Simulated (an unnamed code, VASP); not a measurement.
# Zr4C5 in VASP and in the unnamed code

```
CELL_PARAMETERS angstrom
3.33155 0.00000 0.00000
-1.66577 2.88520 0.00000
0.00000 0.00000 25.88078
ATOMIC_POSITIONS crystal
C 0.66667 0.33333 0.29867
C 0.33333 0.66667 0.39604
C 0.00000 0.00000 0.50000
C 0.66667 0.33333 0.60396
C 0.33333 0.66667 0.70133
Zr 0.00000 0.00000 0.34187
Zr 0.66667 0.33333 0.44737
Zr 0.33333 0.66667 0.55263
Zr 0.00000 0.00000 0.65813
```

Alike in both runs: functional r2SCAN; k mesh 12 × 12 × 1; occupations gaussian, width 0.1 eV; no spin polarisation.

The unnamed code relaxed the structure, and its values are those at the end. VASP's run is a single point on that final structure, the one shown.

|  | VASP | unnamed code |
| --- | --- | --- |
| version | VASP 6.6.1 | unnamed code |
| potentials or method | VASP PAW PBE potentials, release 64 (C, Zr_sv) | scalar-relativistic, plane waves, PAW |
| plane-wave cutoff (eV) | 520 | 500 |
| valence electrons in the cell | 68 | 68 |

The unnamed code gave:

- gap on the k mesh at the Fermi level (eV): none
- rms of the force components (eV/Å): 0.000

Task: Estimate VASP's values.

Result: gap on the k mesh at the Fermi level (eV): none; rms of the force components (eV/Å): 0.007.

VASP's potentials were made for PBE, not for r2SCAN. A gap of «none» marks a metal or a gap that the smearing closes.
